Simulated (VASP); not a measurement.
# Zr4AlCl (F-43m) in VASP: notebook

The runs below take Zr4AlCl through single point, relaxation of cell and atoms, with PBE.

All numbers are computed with VASP 6.6.1; they aren't measurements. Logs are shortened: lines on timing, memory, paths and dates and some standing lists are left out, and cuts for length are marked.

## (1) The cell of the first run

Symmetry: F-43m, No. 216, cubic system. The conventional cell has a = 8.169 Å, b = 8.169 Å, c = 8.169 Å, α = 90.00°, β = 90.00°, γ = 90.00°. Zr (site symmetry 3m) has 6 Zr at 2.81 to 2.96 Å and 3 Al at 3.38 Å and 3 Cl at 3.40 Å within 3.7 Å. Within 4.4 Å of Al (site symmetry -43m) lie 12 Zr at 3.38 Å and 4 Cl at 3.54 Å. Cl (site symmetry -43m) has 12 Zr at 3.40 Å and 4 Al at 3.54 Å within 4.5 Å.

The cell was generated, and may not be a known phase.

## (2) Single point, PBE

INCAR

```
SYSTEM = Zr4AlCl
ALGO     = Normal         ! electronic algorithm
EDIFF    = 1E-7           ! SCF threshold, eV
ENCUT    = 520            ! plane-wave cutoff, eV
GGA      = PE             ! functional
ISIF     = 2              ! what is computed and relaxed
ISMEAR   = 0              ! smearing method
LASPH    = .True.         ! aspherical terms in the spheres
LCHARG   = .False.        ! write CHGCAR
LREAL    = .False.        ! projectors in reciprocal space
LWAVE    = .False.        ! write WAVECAR
NBANDS   = 38             ! bands
NELM     = 80             ! most SCF steps
PREC     = Accurate       ! precision mode
SIGMA    = 0.1            ! smearing width, eV
```

KPOINTS

```
k-points
0
Gamma
  4 4 4
  0 0 0
```

POSCAR

```
Zr4AlCl
1.0
    0.0000000000      4.0847359517      4.0847359517
    4.0847359517      0.0000000000      4.0847359517
    4.0847359517      4.0847359517      0.0000000000
Zr Al Cl
4 1 1
Direct
    0.8652467710      0.3782510763      0.3782510763
    0.3782510763      0.3782510763      0.3782510763
    0.3782510763      0.8652467710      0.3782510763
    0.3782510763      0.3782510763      0.8652467710
    0.7500000000      0.7500000000      0.7500000000
    0.0000000000      0.0000000000      0.0000000000
```

Potentials or basis: VASP PAW PBE potentials, release 64 (Zr_sv, Al, Cl).

Command:

```console
> cat potpaw_PBE.64/Zr_sv/POTCAR potpaw_PBE.64/Al/POTCAR potpaw_PBE.64/Cl/POTCAR > POTCAR
> mpirun -np 1 vasp_std > vasp.out
```

OUTCAR:

```text
SYSTEM = Zr4AlCl
   EDIFF = 1E-7
   ENCUT = 520
   GGA = PE
   ISIF = 2
   ISMEAR = 0
   LASPH = .True.
   LREAL = .False.
   NELM = 80
   PREC = Accurate

 ion  position               nearest neighbor table
   1  0.865  0.378  0.378-   2 2.81   3 2.81   4 2.81   2 2.96   4 2.96   3 2.96   5 3.38   5 3.38
                             5 3.38
   2  0.378  0.378  0.378-   1 2.81   3 2.81   4 2.81   4 2.96   3 2.96   1 2.96   5 3.38   5 3.38
                             5 3.38
   3  0.378  0.865  0.378-   1 2.81   2 2.81   4 2.81   4 2.96   2 2.96   1 2.96   5 3.38   5 3.38
                             5 3.38
   4  0.378  0.378  0.865-   1 2.81   2 2.81   3 2.81   2 2.96   3 2.96   1 2.96   5 3.38   5 3.38
                             5 3.38
   5  0.750  0.750  0.750-   3 3.38   4 3.38   1 3.38   4 3.38   1 3.38   3 3.38   2 3.38   2 3.38
                             2 3.38   1 3.38   3 3.38   4 3.38
   6  0.000  0.000  0.000-

  LATTYP: Found a face centered cubic cell.
 ALAT       =     8.1694719034

  Lattice vectors:

 A1 = (   0.0000000000,   4.0847359517,   4.0847359517)
 A2 = (   4.0847359517,   0.0000000000,   4.0847359517)
 A3 = (   4.0847359517,   4.0847359517,   0.0000000000)

Analysis of symmetry for initial positions (statically):
=====================================================================
 Subroutine PRICEL returns:
 Original cell was already a primitive cell.

 Routine SETGRP: Setting up the symmetry group for a
 face centered cubic supercell.

 Subroutine GETGRP returns: Found 24 space group operations
 (whereof 24 operations were pure point group operations)
 out of a pool of 48 trial point group operations.

The static configuration has the point symmetry T_d .

Analysis of symmetry for dynamics (positions and initial velocities):
=====================================================================
 Subroutine PRICEL returns:
 Original cell was already a primitive cell.

 Routine SETGRP: Setting up the symmetry group for a
 face centered cubic supercell.

 Subroutine GETGRP returns: Found 24 space group operations
 (whereof 24 operations were pure point group operations)
 out of a pool of 48 trial point group operations.

The dynamic configuration has the point symmetry T_d .

 Subroutine INISYM returns: Found 24 space group operations
 (whereof 24 operations are pure point group operations),
 and found     1 'primitive' translations

----------------------------------------------------------------------------------------

                                     Primitive cell

  volume of cell :     136.3082

  direct lattice vectors                    reciprocal lattice vectors
     0.000000000  4.084735952  4.084735952    -0.122406933  0.122406933  0.122406933
     4.084735952  0.000000000  4.084735952     0.122406933 -0.122406933  0.122406933
     4.084735952  4.084735952  0.000000000     0.122406933  0.122406933 -0.122406933

  length of vectors
     5.776688982  5.776688982  5.776688982     0.212015027  0.212015027  0.212015027

  position of ions in fractional coordinates (direct lattice)
     0.865246771  0.378251076  0.378251076
     0.378251076  0.378251076  0.378251076
     0.378251076  0.865246771  0.378251076
     0.378251076  0.378251076  0.865246771
     0.750000000  0.750000000  0.750000000
     0.000000000  0.000000000  0.000000000

  ion indices of the primitive-cell ions
   primitive index   ion index
                 1           1
                 2           2
                 3           3
                 4           4
                 5           5
                 6           6

----------------------------------------------------------------------------------------

 KPOINTS: k-points

Automatic generation of k-mesh.
 Grid dimensions read from file:
 generate k-points for:    4    4    4

 Generating k-lattice:

  Cartesian coordinates                     Fractional coordinates (reciprocal lattice)
    -0.030601733  0.030601733  0.030601733     0.250000000  0.000000000  0.000000000
     0.030601733 -0.030601733  0.030601733     0.000000000  0.250000000  0.000000000
     0.030601733  0.030601733 -0.030601733     0.000000000  0.000000000  0.250000000

  Length of vectors
     0.053003757  0.053003757  0.053003757

  Shift w.r.t. Gamma in fractional coordinates (k-lattice)
     0.000000000  0.000000000  0.000000000

 Subroutine IBZKPT returns following result:
 ===========================================

 Found      8 irreducible k-points:

 Following reciprocal coordinates:
            Coordinates               Weight
  0.000000  0.000000  0.000000      1.000000
  0.250000  0.000000  0.000000      8.000000
  0.500000  0.000000  0.000000      4.000000
  0.250000  0.250000  0.000000      6.000000
  0.500000  0.250000  0.000000     24.000000
 -0.250000  0.250000  0.000000     12.000000
  0.500000  0.500000  0.000000      3.000000
 -0.250000  0.500000  0.250000      6.000000
   k-points           NKPTS =      8   k-points in BZ     NKDIM =      8   number of bands    NBANDS=     38
   number of dos      NEDOS =    301   number of ions     NIONS =      6
   total plane-waves  NPLWV = 110592
   dimension x,y,z NGX =    48 NGY =   48 NGZ =   48
   dimension x,y,z NGXF=    96 NGYF=   96 NGZF=   96
   ions per type =               4   1   1
   NGX,Y,Z   is equivalent  to a cutoff of  13.81, 13.81, 13.81 a.u.
   NGXF,Y,Z  is equivalent  to a cutoff of  27.63, 27.63, 27.63 a.u.
 SYSTEM =  Zr4AlCl
   PREC   = accura    normal or accurate (medium, high low for compatibility)
   ISTART =      0    job   : 0-new  1-cont  2-samecut
   ICHARG =      2    charge: 1-file 2-atom 10-const
   ISPIN  =      1    spin polarized calculation?
   LNONCOLLINEAR =      F non collinear calculations
   LSORBIT =      F    spin-orbit coupling
   LASPH  =      T    aspherical Exc in radial PAW
   ENCUT  =  520.0 eV  38.22 Ry    6.18 a.u.  10.74 10.74 10.74*2*pi/ulx,y,z
   NELM   =     80;   NELMIN=  2; NELMDL= -5     # of ELM steps
   EDIFF  = 0.1E-06   stopping-criterion for ELM
   LREAL  =      F    real-space projection
   EDIFFG = 0.1E-05   stopping-criterion for IOM
   NSW    =      0    number of steps for IOM
   IBRION =     -1    ionic relax: 0-MD 1-quasi-New 2-CG
   NFREE  =      0    steps in history (QN), initial steepest desc. (CG)
   ISIF   =      2    stress and relaxation
   ISYM   =      2    0-nonsym 1-usesym 2-fastsym
   POTIM  = 0.5000    time-step for ionic-motion
   TEBEG  =    0.0;   TEEND  =   0.0 temperature during run
   PSTRESS=    0.0 pullay stress
   NELECT =      58.0000    total number of electrons
   NUPDOWN=      -1.0000    fix difference up-down
   EMIN   =  10.00;   EMAX   =-10.00  energy-range for DOS
   EFERMI =   0.00;   METHOD = LEGACY
   ISMEAR =     0;   SIGMA  =   0.10  broadening in eV -4-tet -1-fermi 0-gaus
   EFERMI_NEDOS =   21; number of points for ismear=-14 and -15
   IALGO  =     38    algorithm
   IMIX   =      4    mixing-type and parameters
     AMIX     =   0.40;   BMIX     =  1.00
     AMIX_MAG =   1.60;   BMIX_MAG =  1.00
  volume/ion in A,a.u.               =      22.72       153.31
  Fermi-wavevector in a.u.,A,eV,Ry     =   1.231337  2.326889 20.629020  1.516190
  Thomas-Fermi vector in A             =   2.366150
   LORBIT       =      0    0 simple, 1 ext, 2 COOP (PROOUT), +10 PAW based schemes
   GGA     = PE    functional components
   LHFCALC =     F    Hartree Fock is set to
   AEXX    =    0.0000 exact exchange contribution
   IVDW    =     0    specifies the selected vdW correction
   LEPSILON=     F    determine dielectric tensor
   LRPA    =     F    only Hartree local field effects (RPA)
 non-spin polarized calculation
 Gauss-broadening in eV      SIGMA  =   0.10
  energy-cutoff  :      520.00
  volume of cell :      136.31
 maximum number of plane-waves:      3695
 NGX is ok and might be reduce to    48

 number of electron      57.9999999 magnetization

 Free energy of the ion-electron system (eV)
  ---------------------------------------------------
  ext. energy  EPLUGINS =         0.00000000
  ---------------------------------------------------
  free energy    TOTEN  =       -37.68706208 eV

  energy without entropy =      -37.67519103  energy(sigma->0) =      -37.68112655

 E-fermi :   7.5876     XC(G=0): -10.4247

 val. band max:        7.4623038303   @ k =   0.2500   0.2500   0.0000
 cond. band min:       7.6061968740   @ k =   0.5000   0.5000   0.0000
 fundamental gap:      0.1438930437
 Fermi energy:         7.5875702823

 k-point     1 :       0.0000    0.0000    0.0000
  band No.  band energies     occupation
      1     -41.0549      2.00000
      2     -40.7361      2.00000
      3     -40.7361      2.00000
      4     -40.7361      2.00000
      5     -20.2465      2.00000
      6     -19.4690      2.00000
[... 30 lines left out ...]
     37      11.2254      0.00000
     38      11.2838      0.00000

 k-point     2 :       0.2500    0.0000    0.0000
  band No.  band energies     occupation
      1     -41.0253      2.00000
      2     -40.7678      2.00000
      3     -40.7362      2.00000
      4     -40.7362      2.00000
      5     -20.0944      2.00000
      6     -19.4110      2.00000
[... 30 lines left out ...]
     37      10.9756      0.00000
     38      11.1720      0.00000

 k-point     3 :       0.5000    0.0000    0.0000
  band No.  band energies     occupation
      1     -40.9857      2.00000
      2     -40.8096      2.00000
      3     -40.7364      2.00000
      4     -40.7364      2.00000
      5     -19.9317      2.00000
      6     -19.3574      2.00000
[... 30 lines left out ...]
     37      10.9041      0.00000
[... 125 lines left out ...]
 k-point     7 :       0.5000    0.5000    0.0000
  band No.  band energies     occupation
      1     -40.9420      2.00000
      2     -40.8543      2.00000
      3     -40.7366      2.00000
      4     -40.7366      2.00000
      5     -19.6717      2.00000
      6     -19.5231      2.00000
[... 30 lines left out ...]
     37       9.3419      0.00000
     38       9.3419      0.00000

 k-point     8 :      -0.2500    0.5000    0.2500
  band No.  band energies     occupation
      1     -40.9420      2.00000
      2     -40.8543      2.00000
      3     -40.7366      2.00000
      4     -40.7366      2.00000
      5     -19.6437      2.00000
      6     -19.4501      2.00000
[... 30 lines left out ...]
     37       9.6469      0.00000
     38       9.8872      0.00000

------------------------ aborting loop because EDIFF is reached ----------------------------------------

  FORCE on cell =-STRESS in cart. coord.  units (eV):
  Direction    XX          YY          ZZ          XY          YZ          ZX
  --------------------------------------------------------------------------------------
  -------------------------------------------------------------------------------------
  Total        0.0069954      0.0069954      0.0069954      0.0000000     -0.0000000      0.0000000
  in kB        0.0822243      0.0822243      0.0822243      0.0000000     -0.0000000      0.0000000
  external PRESSURE =       0.0822243 kB  Pullay stress =       0.0000000 kB

 VOLUME and BASIS-vectors are now :
 -----------------------------------------------------------------------------
  energy-cutoff  :      520.00
  volume of cell :      136.31
      direct lattice vectors                 reciprocal lattice vectors
     0.000000000  4.084735952  4.084735952    -0.122406933  0.122406933  0.122406933
     4.084735952  0.000000000  4.084735952     0.122406933 -0.122406933  0.122406933
     4.084735952  4.084735952  0.000000000     0.122406933  0.122406933 -0.122406933

 POSITION                                       TOTAL-FORCE (eV/Angst)
 -----------------------------------------------------------------------------------
      3.09011      5.07936      5.07936        -0.003018      0.003018      0.003018
      3.09011      3.09011      3.09011        -0.003018     -0.003018     -0.003018
      5.07936      3.09011      5.07936         0.003018     -0.003018      0.003018
      5.07936      5.07936      3.09011         0.003018      0.003018     -0.003018
      6.12710      6.12710      6.12710         0.000000     -0.000000     -0.000000
      0.00000      0.00000      0.00000         0.000000     -0.000000     -0.000000
 -----------------------------------------------------------------------------------
    total drift:                                0.000002      0.000002      0.000002

  FREE ENERGIE OF THE ION-ELECTRON SYSTEM (eV)
  ---------------------------------------------------
  free  energy   TOTEN  =       -37.6870620781 eV

  energy  without entropy=      -37.6751910301  energy(sigma->0) =      -37.68112655
```

It took 55 s on 1 thread of Intel Xeon Platinum 8259CL at 2.50GHz (Skylake/Cascade Lake), shared host; peak memory 0.32 GiB.

Results:

* Free energy: -37.6871 eV
* Pressure: 0.0 GPa
* Largest force: 0.005 eV/Å
* Band gap on the k mesh: zero (bands 29 and 30 overlap by 1.27 eV)

Forces in eV/Å, atoms in the order of the input:
```
Zr  -0.003  0.003  0.003
Zr  -0.003 -0.003 -0.003
Zr   0.003 -0.003  0.003
Zr   0.003  0.003 -0.003
Al   0.000  0.000  0.000
Cl   0.000  0.000  0.000
```

Levels at points of the mesh, in eV from the Fermi level:
| k point | band 26 | band 27 | band 28 | band 29 | band 30 | band 31 | band 32 | band 33 |
| --- | --- | --- | --- | --- | --- | --- | --- | --- |
| (0.00, 0.00, 0.00) | -1.18 | -1.18 | -1.18 | -0.65 | -0.65 | 2.12 | 2.99 | 2.99 |
| (0.50, 0.00, 0.00) | -0.89 | -0.88 | -0.88 | 0.59 | 0.70 | 0.82 | 0.82 | 0.96 |
| (0.50, 0.50, 0.00) | -1.18 | -0.20 | 0.02 | 0.62 | 0.62 | 0.68 | 1.09 | 1.23 |

## (3) Relaxation of cell and atoms, PBE

This run uses another cell than the first one, of 24.65 Å³/atom.

INCAR

```
SYSTEM = Zr4AlCl
ALGO = Normal
EDIFF = 1E-6
EDIFFG = -0.04
ENCUT = 600
GGA = PE
IBRION = 2
ISIF = 3
ISMEAR = 0
LASPH = .True.
LCHARG = .False.
LREAL = .False.
LWAVE = .False.
NELM = 60
NSW = 90
PREC = Accurate
SIGMA = 0.1
```

KPOINTS is that of step 2.

POSCAR

```
Zr4AlCl
1.0
    0.0000000000      4.1972948100      4.1972948100
    4.1972948100      0.0000000000      4.1972948100
    4.1972948100      4.1972948100      0.0000000000
Zr Al Cl
4 1 1
Direct
    0.8746955700      0.3751014800      0.3751014800
    0.3751014800      0.3751014800      0.3751014800
    0.3751014800      0.8746955700      0.3751014800
    0.3751014800      0.3751014800      0.8746955700
    0.7500000000      0.7500000000      0.7500000000
    0.0000000000      0.0000000000      0.0000000000
```

Potentials or basis: VASP PAW PBE potentials, release 64 (Zr_sv, Al, Cl).

Command:

```console
> cat potpaw_PBE.64/Zr_sv/POTCAR potpaw_PBE.64/Al/POTCAR potpaw_PBE.64/Cl/POTCAR > POTCAR
> mpirun -np 1 vasp_std > vasp.out
```

Wall time 3.8 min (1 thread of Intel Xeon Platinum 8259CL at 2.50GHz (Skylake/Cascade Lake), shared host); peak memory 0.36 GiB.

The run converged. Its results:

```
Free energy                           : -37.6891 eV
Relaxed volume                        : 22.68 Å³/atom
Relaxed cell                          : a = 5.773 Å, b = 5.773 Å, c = 5.773 Å, α = 60.00°, β = 60.00°, γ = 60.00°
Space group after relaxing (to 0.1 Å) : F-43m (No. 216)
Energy gained by relaxing             : 45.8 meV/atom
Ionic steps                           : 6
Pressure after relaxing               : 0.2 GPa
Largest force after relaxing          : 0.027 eV/Å
Band gap on the k mesh                : zero (bands 29 and 30 overlap by 1.28 eV)
```

Forces in eV/Å, atoms in the order of the input:
```
Zr  -0.016  0.016  0.016
Zr  -0.016 -0.016 -0.016
Zr   0.016 -0.016  0.016
Zr   0.016  0.016 -0.016
Al   0.000  0.000  0.000
Cl   0.000  0.000  0.000
```

Step by step:
| step | energy change (eV) | largest force (eV/Å) | pressure (GPa) | volume (Å³) |
| --- | --- | --- | --- | --- |
| 1 | 0.0000 | 0.9984 | -4.47 | 147.89 |
| 2 | -0.2629 | 0.1050 | 1.39 | 133.65 |
| 3 | -0.2734 | 0.1226 | 0.26 | 135.77 |
| 4 | -0.2733 | 0.0987 | 0.38 | 135.53 |
| 5 | -0.2748 | 0.0498 | 0.12 | 136.18 |
| 6 | -0.2749 | 0.0275 | 0.16 | 136.08 |

Final structure:
```yaml
crystal:
  lattice:
    - [0.00000, 4.08242, 4.08242]
    - [4.08242, 0.00000, 4.08242]
    - [4.08242, 4.08242, 0.00000]
  atoms:
    - { symbol: Zr, position: [0.86508, 0.37831, 0.37831] }
    - { symbol: Zr, position: [0.37831, 0.37831, 0.37831] }
    - { symbol: Zr, position: [0.37831, 0.86508, 0.37831] }
    - { symbol: Zr, position: [0.37831, 0.37831, 0.86508] }
    - { symbol: Al, position: [0.75000, 0.75000, 0.75000] }
    - { symbol: Cl, position: [0.00000, 0.00000, 0.00000] }
```

Levels at points of the mesh, in eV from the Fermi level:
| k point | band 25 | band 26 | band 27 | band 28 | band 29 | band 30 | band 31 | band 32 | band 33 | band 34 |
| --- | --- | --- | --- | --- | --- | --- | --- | --- | --- | --- |
| (0.00, 0.00, 0.00) | -2.02 | -1.18 | -1.18 | -1.18 | -0.66 | -0.66 | 2.13 | 2.99 | 2.99 | 2.99 |
| (0.50, 0.00, 0.00) | -1.26 | -0.89 | -0.89 | -0.89 | 0.59 | 0.70 | 0.82 | 0.82 | 0.97 | 0.97 |
| (0.50, 0.50, 0.00) | -1.29 | -1.19 | -0.20 | 0.02 | 0.62 | 0.62 | 0.69 | 1.09 | 1.24 | 1.26 |

The gap in the log of VASP goes by the Fermi energy; the results here count the filled bands.